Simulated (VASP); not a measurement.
# Ca2MgN2 (C2/m) in VASP: electric field gradients with PBE+D3(BJ)

Aim: the electric field gradients of Ca2MgN2 with PBE+D3(BJ).

Program: VASP 6.6.1. These are calculated values, not measurements. Logs are shortened: lines on timing, memory, paths and dates and some standing lists are left out, and cuts for length are marked.

## Step 1: The cell of the first run

It takes space group C2/m (No. 12, monoclinic). The conventional cell has a = 6.211 Å, b = 3.597 Å, c = 8.231 Å, α = 90.00°, β = 90.08°, γ = 90.00°. Ca (site symmetry m) has 3 N at 2.29 Å and 3 Mg at 3.07 Å within 3.1 Å. Mg (site symmetry 2/m) has 6 N at 2.44 to 2.45 Å and 6 Ca at 3.07 Å within 3.2 Å. Within 3.0 Å of N (site symmetry m) lie 3 Ca at 2.29 Å and 3 Mg at 2.44 to 2.45 Å.

## Step 2: Electric field gradients, PBE+D3(BJ)

The input, INCAR:

```
ALGO = Normal
EDIFF = 1E-8
ENCUT = 520
GGA = PE
GGA_COMPAT = False
ISIF = 2
ISMEAR = 0
ISYM = 0
IVDW = 12
LASPH = True
LCHARG = False
LEFG = True
LREAL = False
LWAVE = False
NBANDS = 24
NELECT = 32.5
NELM = 120
PREC = Accurate
SIGMA = 0.1
```

The input, KPOINTS:

```
Automatic mesh
0
Gamma
  5 1 3
  0.5 0.5 0.5
```

The input, POSCAR:

```
Ca2MgN2
1.0
    3.1055337007     -1.7987363718      0.0000000000
    3.1055337007      1.7987363718      0.0000000000
   -0.0119057446      0.0000000000      8.2309665291
Ca Mg N
2 1 2
Direct
    0.6662775000      0.6662775000      0.2755630000
    0.3337225000      0.3337225000      0.7244370000
    0.0000000000      0.0000000000      0.0000000000
    0.6677860000      0.6677860000      0.8416470000
    0.3322140000      0.3322140000      0.1583530000
```

Potentials or basis: VASP PAW PBE potentials, release 64 (Ca_sv, Mg, N).

Run with:

```
$ cat potpaw_PBE.64/Ca_sv/POTCAR potpaw_PBE.64/Mg/POTCAR potpaw_PBE.64/N/POTCAR > POTCAR
$ mpirun -np 1 vasp_std > vasp.out
```

OUTCAR:

```text
EDIFF = 1E-8
   ENCUT = 520
   GGA = PE
   ISIF = 2
   ISMEAR = 0
   ISYM = 0
   IVDW = 12
   LASPH = True
   LREAL = False
   NELECT = 32.5
   NELM = 120
   PREC = Accurate
 IVDW          = 12

 ion  position               nearest neighbor table
   1  0.666  0.666  0.276-   5 2.29   5 2.29   5 2.29   3 3.07   3 3.07   3 3.07
   2  0.334  0.334  0.724-   4 2.29   4 2.29   4 2.29   3 3.07   3 3.07   3 3.07
   3  0.000  0.000  0.000-   4 2.44   5 2.44   4 2.45   4 2.45   5 2.45   5 2.45   2 3.07   1 3.07
                             2 3.07   1 3.07   1 3.07   2 3.07
   4  0.668  0.668  0.842-   2 2.29   2 2.29   2 2.29   3 2.44   3 2.45   3 2.45
   5  0.332  0.332  0.158-   1 2.29   1 2.29   1 2.29   3 2.44   3 2.45   3 2.45

IMPORTANT INFORMATION: All symmetrisations will be switched off!
NOSYMM: (Re-)initialisation of all symmetry stuff for point group C_1.

----------------------------------------------------------------------------------------

                                     Primitive cell

  volume of cell :      91.9570

  direct lattice vectors                    reciprocal lattice vectors
     3.105533701 -1.798736372  0.000000000     0.161002922 -0.277972919  0.000232884
     3.105533701  1.798736372  0.000000000     0.161002922  0.277972919  0.000232884
    -0.011905745  0.000000000  8.230966529     0.000000000  0.000000000  0.121492415

  length of vectors
     3.588842725  3.588842725  8.230975140     0.321233465  0.321233465  0.121492415

  position of ions in fractional coordinates (direct lattice)
     0.666277500  0.666277500  0.275563000
     0.333722500  0.333722500  0.724437000
     0.000000000  0.000000000  0.000000000
     0.667786000  0.667786000  0.841647000
     0.332214000  0.332214000  0.158353000

  ion indices of the primitive-cell ions
   primitive index   ion index
                 1           1
                 2           2
                 3           3
                 4           4
                 5           5

----------------------------------------------------------------------------------------

 KPOINTS: Automatic mesh

Automatic generation of k-mesh.
 Grid dimensions read from file:
 generate k-points for:    5    1    3

 Generating k-lattice:

  Cartesian coordinates                     Fractional coordinates (reciprocal lattice)
     0.032200584 -0.055594584  0.000046577     0.200000000  0.000000000  0.000000000
     0.161002922  0.277972919  0.000232884     0.000000000  1.000000000  0.000000000
     0.000000000  0.000000000  0.040497472     0.000000000  0.000000000  0.333333333

  Length of vectors
     0.064246693  0.321233465  0.040497472

  Shift w.r.t. Gamma in fractional coordinates (k-lattice)
     0.500000000  0.500000000  0.500000000

 -----------------------------------------------------------------------------
|                                                                             |
|           W    W    AA    RRRRR   N    N  II  N    N   GGGG   !!!           |
|           W    W   A  A   R    R  NN   N  II  NN   N  G    G  !!!           |
|           W    W  A    A  R    R  N N  N  II  N N  N  G       !!!           |
|           W WW W  AAAAAA  RRRRR   N  N N  II  N  N N  G  GGG   !            |
|           WW  WW  A    A  R   R   N   NN  II  N   NN  G    G                |
|           W    W  A    A  R    R  N    N  II  N    N   GGGG   !!!           |
|                                                                             |
|     Your reciprocal lattice and k-lattice belong to different lattice       |
|     classes:                                                                |
|                                                                             |
|        The reciprocal lattice is base-centered monoclinic,                  |
|        whereas your k-lattice is triclinic.                                 |
|                                                                             |
|     Results are often still useful ...                                      |
|                                                                             |
 -----------------------------------------------------------------------------

[... 36 lines left out ...]
   EDIFF  = 0.1E-07   stopping-criterion for ELM
   LREAL  =      F    real-space projection
   EDIFFG = 0.1E-06   stopping-criterion for IOM
   NSW    =      0    number of steps for IOM
   IBRION =     -1    ionic relax: 0-MD 1-quasi-New 2-CG
   NFREE  =      0    steps in history (QN), initial steepest desc. (CG)
   ISIF   =      2    stress and relaxation
   ISYM   =      0    0-nonsym 1-usesym 2-fastsym
   POTIM  = 0.5000    time-step for ionic-motion
   TEBEG  =    0.0;   TEEND  =   0.0 temperature during run
   PSTRESS=    0.0 pullay stress
   NELECT =      32.5000    total number of electrons
   NUPDOWN=      -1.0000    fix difference up-down
   EMIN   =  10.00;   EMAX   =-10.00  energy-range for DOS
   EFERMI =   0.00;   METHOD = LEGACY
   ISMEAR =     0;   SIGMA  =   0.10  broadening in eV -4-tet -1-fermi 0-gaus
   EFERMI_NEDOS =   21; number of points for ismear=-14 and -15
   IALGO  =     38    algorithm
   IMIX   =      4    mixing-type and parameters
     AMIX     =   0.40;   BMIX     =  1.00
     AMIX_MAG =   1.60;   BMIX_MAG =  1.00
  volume/ion in A,a.u.               =      18.39       124.11
  Fermi-wavevector in a.u.,A,eV,Ry     =   1.157465  2.187291 18.228059  1.339725
  Thomas-Fermi vector in A             =   2.294076
   LORBIT       =      0    0 simple, 1 ext, 2 COOP (PROOUT), +10 PAW based schemes
   GGA     = PE    functional components
   LHFCALC =     F    Hartree Fock is set to
   AEXX    =    0.0000 exact exchange contribution
   IVDW    =    12    specifies the selected vdW correction
   LEPSILON=     F    determine dielectric tensor
   LRPA    =     F    only Hartree local field effects (RPA)
 non-spin polarized calculation
 Gauss-broadening in eV      SIGMA  =   0.10
  energy-cutoff  :      520.00
  volume of cell :       91.96
 maximum number of plane-waves:      2479
 NGX is ok and might be reduce to    28
   NGX = 13   NGY = 13   NGZ = 31

 number of electron      32.5000000 magnetization

 Free energy of the ion-electron system (eV)
  ---------------------------------------------------
  ext. energy  EPLUGINS =         0.00000000
  ---------------------------------------------------
  free energy    TOTEN  =       -22.64778195 eV

  energy without entropy =      -22.61810628  energy(sigma->0) =      -22.63294411

 E-fermi :   3.3008     XC(G=0):  -9.2732

 val. band max:        3.2839957385   @ k =   0.1000   0.5000   0.5000
 cond. band min:       3.3125741566   @ k =   0.5000   0.5000   0.5000
 fundamental gap:      0.0285784181
 Fermi energy:         3.3007530415

 k-point     1 :       0.1000    0.5000    0.1667
  band No.  band energies     occupation
      1     -36.7251      2.00000
      2     -36.7241      2.00000
      3     -18.1022      2.00000
      4     -18.0938      2.00000
      5     -17.9686      2.00000
      6     -17.9499      2.00000
[... 205 lines left out ...]
     23       8.2532      0.00000
     24       8.4412      0.00000

------------------------ aborting loop because EDIFF is reached ----------------------------------------

 Edisp (eV)   -1.27540

 E8    (eV) :    -0.5638

  FORCE on cell =-STRESS in cart. coord.  units (eV):
  Direction    XX          YY          ZZ          XY          YZ          ZX
  --------------------------------------------------------------------------------------
  -------------------------------------------------------------------------------------
  Total       1.05922     2.46006     2.49539    -1.06707    -3.61441     2.07626
  in kB      18.45501    42.86184    43.47756   -18.59176   -62.97423    36.17493
  external pressure =       34.93 kB  Pullay stress =        0.00 kB

 VOLUME and BASIS-vectors are now :
 -----------------------------------------------------------------------------
  energy-cutoff  :      520.00
  volume of cell :       91.96
      direct lattice vectors                 reciprocal lattice vectors
     3.105533701 -1.798736372  0.000000000     0.161002922 -0.277972919  0.000232884
     3.105533701  1.798736372  0.000000000     0.161002922  0.277972919  0.000232884
    -0.011905745  0.000000000  8.230966529     0.000000000  0.000000000  0.121492415

 POSITION                                       TOTAL-FORCE (eV/Angst)
 -----------------------------------------------------------------------------------
      4.13501      0.00000      2.26815         1.102782     -1.937444      1.401841
      2.06415      0.00000      5.96282        -1.102781      1.937442     -1.401837
      0.00000      0.00000      0.00000        -0.000001      0.000001     -0.000001
      4.13764      0.00000      6.92757         1.065796     -1.873390      1.372492
      2.06152      0.00000      1.30340        -1.065797      1.873391     -1.372495
 -----------------------------------------------------------------------------------
    total drift:                                0.000004     -0.000004      0.000001

  FREE ENERGIE OF THE ION-ELECTRON SYSTEM (eV)
  ---------------------------------------------------
  free  energy   TOTEN  =       -23.9231867524 eV

  energy  without entropy=      -23.8935110742  energy(sigma->0) =      -23.90834891

 Electric field gradients (V/A^2)
---------------------------------------------------------------------
 ion       V_xx      V_yy      V_zz      V_xy      V_xz      V_yz
---------------------------------------------------------------------
   1     -58.962   -30.083    89.045   -27.717   -14.182    22.247
   2     -58.962   -30.083    89.045   -27.717   -14.182    22.247
   3      -4.530     4.018     0.511    -7.055    -3.684     5.554
   4      22.405   -22.741     0.336    39.122   -12.306    21.410
   5      22.405   -22.741     0.336    39.122   -12.306    21.410
---------------------------------------------------------------------

 Electric field gradients after diagonalization (V/A^2)
 (convention: |V_zz| > |V_xx| > |V_yy|)
----------------------------------------------------------------------
 ion       V_xx      V_yy      V_zz     asymmetry (V_yy - V_xx)/ V_zz
----------------------------------------------------------------------
   1     -75.777   -19.669    95.446       0.588
   2     -75.777   -19.669    95.446       0.588
   3      -8.541    -3.341    11.883       0.438
   4      44.999    11.135   -56.134       0.603
   5      44.999    11.135   -56.134       0.603
----------------------------------------------------------------------

           NMR quadrupolar parameters

 Cq : quadrupolar parameter    Cq=e*Q*V_zz/h
 eta: asymmetry parameters     (V_yy - V_xx)/ V_zz
 Q  : nuclear electric quadrupole moment in mb (millibarn)
----------------------------------------------------------------------
 ion       Cq(MHz)       eta       Q (mb)
----------------------------------------------------------------------
   1       0.231       0.588       1.000
   2       0.231       0.588       1.000
   3       0.029       0.438       1.000
   4      -0.136       0.603       1.000
   5      -0.136       0.603       1.000
----------------------------------------------------------------------
```

It took 28 s on 1 thread of Intel Xeon Platinum 8259CL at 2.50GHz (Skylake/Cascade Lake), shared host; peak memory 0.22 GiB.

Results:

| Quantity | Value |
| --- | --- |
| Free energy | -23.9232 eV |
| Largest force | 2.633 eV/Å |
| Largest electric field gradient by atom | Ca +95.4; Mg +11.9; N -56.1 V/Å² |
| Dispersion energy per atom | -0.255 eV |

Forces in eV/Å, atoms in the order of the input:
```
Ca   1.103 -1.937  1.402
Ca  -1.103  1.937 -1.402
Mg   0.000  0.000  0.000
N    1.066 -1.873  1.372
N   -1.066  1.873 -1.372
```

Electric field gradients, principal values (V/Å²):
| atom | least | middle | greatest (by size) |
| --- | --- | --- | --- |
| 1 Ca | -19.669 | -75.777 | 95.446 |
| 2 Ca | -19.669 | -75.777 | 95.446 |
| 3 Mg | -3.341 | -8.541 | 11.883 |
| 4 N | 11.135 | 44.999 | -56.134 |
| 5 N | 11.135 | 44.999 | -56.134 |

Caveat: the k points lie up to 1.76 Å⁻¹ apart, too coarse for converged energies, forces and pressures; the cell carries a net charge on a neutralising background, which shifts energy and pressure; the cell is charged against a uniform background, so pressure and absolute levels hang on convention; three body term missing; without QUAD_EFG the Cq values of the log hold for a quadrupole moment of 1 mb, not for the nuclei; forces of over 1 eV/Å act on the atoms, so gaps and moduli don't describe the material at rest.
